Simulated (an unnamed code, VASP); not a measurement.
## TaC: VASP beside the unnamed code

```
Ta C
1.0
     0.00000    2.22300    2.22300
     2.22300    0.00000    2.22300
     2.22300    2.22300    0.00000
Ta C
1 1
Direct
  0.00000 0.00000 0.00000
  0.50000 0.50000 0.50000
```

Alike in both runs: task single point; functional PBE; k mesh 10 × 10 × 10; occupations methfessel-paxton of order 1, width 0.05 eV; no spin polarisation; Hubbard terms Ta d U = 4.0 eV.

|  | VASP | unnamed code |
| --- | --- | --- |
| version | VASP 6.6.1 | unnamed code |
| potentials or method | VASP PAW PBE potentials, release 64 (Ta_pv, C) | unnamed-code PAW |
| plane-wave cutoff (eV) | 600 | 420 |
| valence electrons in the cell | 15 | 17 |

The unnamed code gave:

- gap on the k mesh at the Fermi level (eV): none
- pressure (GPa): 9.7

Q: Which values does VASP return?

A: gap on the k mesh at the Fermi level (eV): none; pressure (GPa): 19.2.

The programs project onto different local orbitals, so the same U acts differently, and such runs can settle in different states. A gap of «none» marks a metal or a gap that the smearing closes. VASP's potentials hold 15 valence electrons a cell and the unnamed code's 17, so a difference there can come from the potentials and not from the codes.

Spin-orbit coupling is off throughout.

How long it took:

- unnamed code: 1.3 s of wall time on 1 thread of an AMD EPYC 9B45 (Zen 5), started by `dft run input.yaml --threads 1 --pin off --max-ram 2560MiB --backend cpu --events-out ev --progress --plain --runs-dir out`.

Each run was timed once on a host shared with other jobs, which can slow it. A run may also have computed things that aren't shown. The unnamed code was a development build. These times show the scale of the cost.
